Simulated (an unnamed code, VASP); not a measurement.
# One calculation of ScAl3N3, two programs

Contents of INCAR:

```
ALGO     = Normal         # electronic algorithm
EDIFF    = 1E-6           # SCF threshold, eV
ENCUT    = 520            # plane-wave cutoff, eV
GGA      = PE             # functional
ISIF     = 2              # what is computed and relaxed
ISMEAR   = 0              # smearing method
ISPIN    = 2              # spin polarisation
LASPH    = T              # aspherical terms in the spheres
LCHARG   = F              # write CHGCAR
LMAXMIX  = 4              # l up to which the mixer works
LORBIT   = 11             # projections on sites
LREAL    = F              # projectors in reciprocal space
LWAVE    = F              # write WAVECAR
MAGMOM   = 0 0 0 0 1 1 1  # initial moments
NBANDS   = 30             # bands
NELM     = 150            # most SCF steps
PREC     = Accurate       # precision mode
SIGMA    = 0.1            # smearing width, eV
```

File KPOINTS:

```
k-points
0
Gamma
  6 6 6
```

The input POSCAR:

```
ScAl3N3
1.0
   -2.1706986596      2.1706986596      3.9640617258
    2.1706986596     -2.1706986596      3.9640617258
    2.1706986596      2.1706986596     -3.9640617258
Sc Al N
1 3 3
Direct
    0.6979946270      0.6979946270      0.0000000000
    0.9605904050      0.4605904050      0.5000000000
    0.4605904050      0.9605904050      0.5000000000
    0.2191310447      0.2191310447      0.0000000000
    0.9759027996      0.9759027996      0.0000000000
    0.7127330693      0.2127330693      0.5000000000
    0.2127330693      0.7127330693      0.5000000000
```

Input for the unnamed code:

```yaml
crystal:
  lattice:
    - [-2.1706986596, 2.1706986596, 3.9640617258]
    - [2.1706986596, -2.1706986596, 3.9640617258]
    - [2.1706986596, 2.1706986596, -3.9640617258]
  atoms:
    - { symbol: Sc, position: [0.697994627, 0.697994627, 0.0] }
    - { symbol: Al, position: [0.960590405, 0.460590405, 0.5] }
    - { symbol: Al, position: [0.460590405, 0.960590405, 0.5] }
    - { symbol: Al, position: [0.2191310447, 0.2191310447, 0.0] }
    - { symbol: "N", position: [0.9759027996, 0.9759027996, 0.0], spin: 1.0 }
    - { symbol: "N", position: [0.7127330693, 0.2127330693, 0.5], spin: 1.0 }
    - { symbol: "N", position: [0.2127330693, 0.7127330693, 0.5], spin: 1.0 }
basis:
  ecutwfc: 420
kpoints:
  mp_grid: { grid: [6, 6, 6] }
hamiltonian:
  xc: pbe
scf:
  occupations: { method: gaussian, width: 0.1 }
  lower_state_search: "off"
output:
  forces: true
  stress: true
  eigenvalues: true
  populations: true
magnetization:
  spin_polarized: true
```

Alike in both runs: task single point; functional PBE; k mesh 6 × 6 × 6; occupations gaussian, width 0.1 eV; collinear spin.

|  | VASP | unnamed code |
| --- | --- | --- |
| version | VASP 6.6.1 | unnamed code |
| potentials or method | VASP PAW PBE potentials, release 64 (Sc_sv, Al, N) | scalar-relativistic, plane waves, PAW |
| plane-wave cutoff (eV) | 520 | 420 |
| valence electrons in the cell | 35 | 35 |

The unnamed code gave:

| Quantity | Value |
| --- | --- |
| gap on the k mesh at the Fermi level (eV) | none |
| pressure (GPa) | 0.8 |
| traceless stress, the component that is largest in VASP (GPa) | 0.49 |
| rms of the force components (eV/Å) | 0.027 |
| net moment per atom (μB) | 0.00 |

Question: What did VASP give for the same quantities?

Answer: gap on the k mesh at the Fermi level (eV): none; pressure (GPa): 1.0; traceless stress, the component that is largest in VASP (GPa): 0.30; rms of the force components (eV/Å): 0.014; net moment per atom (μB): 0.00.

Atom by atom the forces differ by 0.015 eV/Å (rms over components). A gap of «none» marks a metal or a gap that the smearing closes. The functional is the same, so the differences come from potentials, cutoffs and numerics. The unnamed code's warnings: seeded moment not kept.

Run times:

|  | unnamed code | VASP |
| --- | --- | --- |
| wall time | 31 s | not given |
| run on | 1 thread | 1 core |
| processor | Arm Neoverse V1 | Intel Xeon 6975P-C (Granite Rapids) |
| launch command | `dft run input.yaml --threads 1 --pin off --max-ram 2560MiB --backend cpu --events-out ev --progress --plain --runs-dir out` | `mpirun -np 1 vasp_std > vasp.out` |

Each time is that of a single run on a host shared with other jobs, which can slow it. A time includes anything else that the run computed. The unnamed code was a development build.
